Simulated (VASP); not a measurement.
Wanted: the native input for a VASP 6.6.1 run.

- Task: single point
- Functional: PBE
- Dispersion: D3(BJ)
- Potentials or basis: VASP PAW PBE potentials, release 64 (O, H, C)
- Cutoff: 520 eV
- k mesh: 1 × 1 × 1
- Occupations: fermi-dirac, width 0.02 eV
- Spin: no spin polarisation
- Dipole correction: no
- Further INCAR settings: ALGO = Normal; EDIFF = 1e-06; NBANDS = 60

The structure of H20CO9 lies in POSCAR:

```
H20CO9
1.0
    6.7459970000      0.0000000000      0.0000000000
    0.0000000000      6.7459970000      0.0000000000
    0.0000000000      0.0000000000      6.7459970000
O H C
9 20 1
Direct
    0.3236289610      1.0039435238      0.7203086512
    0.6623038818      0.3694487264      0.5518828425
    0.0088941635      0.4707680718      1.0261196381
    0.5009637567      0.6071155976      0.2648237169
    0.1353098734      0.6529501866      0.3789210105
    0.7956718629      0.7604361520      0.8301812171
    0.8055888551      0.1222206295      0.0281500273
    0.9745631372      0.0177883269      0.5471244651
    0.4110141170      0.2912393824      0.0173139715
    0.3380671530      1.1302851158      0.7957756281
    0.4533503350      0.9461759322      0.6997038392
    0.6850877639      0.4379189614      0.6741924137
    0.6147349310      0.4823601315      0.4802107087
    0.1518381938      0.4453159407      1.0092207275
   -0.0526979185      0.3405426952      1.0375041673
    0.3578566667      0.6415211866      0.2970650595
    0.5882451475      0.7152686252      0.2096354327
    0.0858879718      0.7781503609      0.4058999730
    0.0637711520      0.5906169244      0.2666914913
    0.8398610317      0.8247113066      0.7132377912
    0.8828939592      0.6485031049      0.8742221498
    0.6707385135      0.1587015233      0.0087162802
    0.8141717229     -0.0185295072     -0.0115475889
    0.9006674625      0.1438186231      0.5309519112
    1.1006082570      0.0384524333      0.6286246496
    0.2669434926      0.0491254295      0.1175511937
    0.4614588474      0.4153722571      0.0782982856
    0.4464128875      0.1490958268      0.2834273422
    0.2095761383      0.2557961410      0.2603025172
    0.3299141698      0.1764602030      0.1850875415
```

One way to write it, as run:

INCAR

```
SYSTEM = H20CO9
  ALGO = Normal
  EDIFF = 1E-6
  ENCUT = 520
  GGA = PE
  GGA_COMPAT = .False.
  ISIF = 2
  ISMEAR = -1
  IVDW = 12
  LASPH = .True.
  LCHARG = .False.
  LREAL = .False.
  LWAVE = .False.
  NBANDS = 60
  NELM = 120
  PREC = Accurate
  SIGMA = 0.02
```

KPOINTS

```
k-points
0
Gamma
  1 1 1
  0 0 0
```

Potentials or basis: VASP PAW PBE potentials, release 64 (O, H, C).

The run is started by

```sh
$ cat potpaw_PBE.64/O/POTCAR potpaw_PBE.64/H/POTCAR potpaw_PBE.64/C/POTCAR > POTCAR
$ mpirun -np 1 vasp_gam > vasp.out
```

It gave:

| Item | Value |
| --- | --- |
| Pressure | 0.6 GPa |
| Largest force | 3.359 eV/Å |
| Dispersion energy per atom | -0.034 eV |

Caveat: the k points lie up to 0.93 Å⁻¹ apart, too coarse for converged energies, forces and pressures.

Run time: 46 s on 1 thread of Intel(R) Xeon(R) Platinum 8259CL CPU @ 2.50GHz (Skylake/Cascade Lake), with other jobs on the host, peak memory 0.32 GiB.
